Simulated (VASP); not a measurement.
Input of a VASP 6.6.1 run:

File INCAR:

```
SYSTEM = B2O
PREC     = Accurate       ! precision mode
ENCUT    = 600            ! plane-wave cutoff, eV
EDIFF    = 1E-6           ! SCF threshold, eV
ISMEAR   = 0              ! smearing method
SIGMA    = 0.1            ! smearing width, eV
LREAL    = .FALSE.        ! projectors in reciprocal space
LASPH    = .TRUE.         ! aspherical terms in the spheres
NELM     = 80             ! most SCF steps
ALGO     = Normal         ! electronic algorithm
ISIF     = 4              ! what is computed and relaxed
LWAVE    = .FALSE.        ! write WAVECAR
LCHARG   = .FALSE.        ! write CHGCAR
GGA      = PE             ! functional
IBRION   = 2              ! ionic algorithm
NSW      = 50             ! ionic steps
EDIFFG   = -0.01          ! ionic threshold
```

KPOINTS

```
regular mesh
0
G
  18 18 4
  0 0 0
```

File POSCAR:

```
B2O
1.0
    2.5901486096      0.0000000000      0.0000000000
   -1.2950743048      2.2431344955      0.0000000000
    0.0000000000      0.0000000000     11.5731055567
B O
4 2
Direct
    0.0000000000      0.0000000000      0.4237945784
    0.0000000000      0.0000000000      0.5762054216
    0.6666666667      0.3333333333      0.0230723828
    0.3333333333      0.6666666667      0.9769276172
    0.6666666667      0.3333333333      0.3753860210
    0.3333333333      0.6666666667      0.6246139790
```

Potentials or basis: VASP PAW PBE potentials, release 64 (B, O).

Command:

```sh
$ cat potpaw_PBE.64/B/POTCAR potpaw_PBE.64/O/POTCAR > POTCAR
$ mpirun -np 1 vasp_std > vasp.out
```

(1) Predict the band gap on the k mesh.

## Answers

(1) zero (bands 12 and 13 overlap by 3.92 eV).

The PBE cell relaxation behind this (6 atoms in its input) took 11 min on one MPI rank of AMD EPYC 9R45 (Zen 5). The host was shared, so the time is rough.
